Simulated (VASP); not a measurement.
Here is a VASP 6.6.1 calculation.

File INCAR:

```
SYSTEM = CuO
PREC = Accurate
ENCUT = 820
EDIFF = 1E-6
ISMEAR = -1
SIGMA = 0.05
LREAL = .FALSE.
LASPH = .TRUE.
NELM = 120
ALGO = Normal
ISIF = 2
LWAVE = .FALSE.
LCHARG = .FALSE.
GGA = RE
NBANDS = 33
GGA_COMPAT = .FALSE.
```

The input KPOINTS:

```
Automatic mesh
0
G
  10 10 5
  0 0 0
```

Contents of POSCAR:

```
CuO
1.0
    2.3573593924     -1.7226334429      0.0000000000
    2.3573593924      1.7226334429      0.0000000000
   -0.8556569116      0.0000000000      5.0913661947
Cu O
2 2
Direct
    0.5000000000      0.0000000000      0.5000000000
    0.0000000000      0.5000000000      0.0000000000
    0.4184000000      0.5816000000      0.7500000000
    0.5816000000      0.4184000000      0.2500000000
```

Potentials or basis: VASP PAW PBE potentials, release 64 (Cu_sv_GW, O).

Launch:

```sh
$ cat potpaw_PBE.64/Cu_sv_GW/POTCAR potpaw_PBE.64/O/POTCAR > POTCAR
$ mpirun -np 1 vasp_std > vasp.out
```

Problem. What does it give for the largest force?

Solution. 0.267 eV/Å.

Problem. What does it give for the pressure?

Solution. 5.3 GPa.

Problem. Estimate the band gap on the k mesh.

Solution. Zero (bands 25 and 26 overlap by 0.59 eV).

Forces in eV/Å, atoms in the order of the input:
```
Cu   0.000  0.000  0.000
Cu   0.000  0.000  0.000
O    0.000 -0.267  0.000
O    0.000  0.267  0.000
```

Caveat: the cell stands under pressure; the PAW data sets were made with another functional, which shifts forces and pressure a little; semilocal functionals often make such compounds metallic where correlation or magnetic order opens a gap, which also shifts bond lengths. With open d or f shells a metallic result of revPBE can be an artefact of self-interaction; +U or a hybrid may open a gap.

The revPBE single point behind this (4 atoms in its input) needed 6.2 min of wall time on one MPI rank of Intel Xeon Platinum 8259CL (Skylake/Cascade Lake). The host was shared with other jobs, which can slow a run.
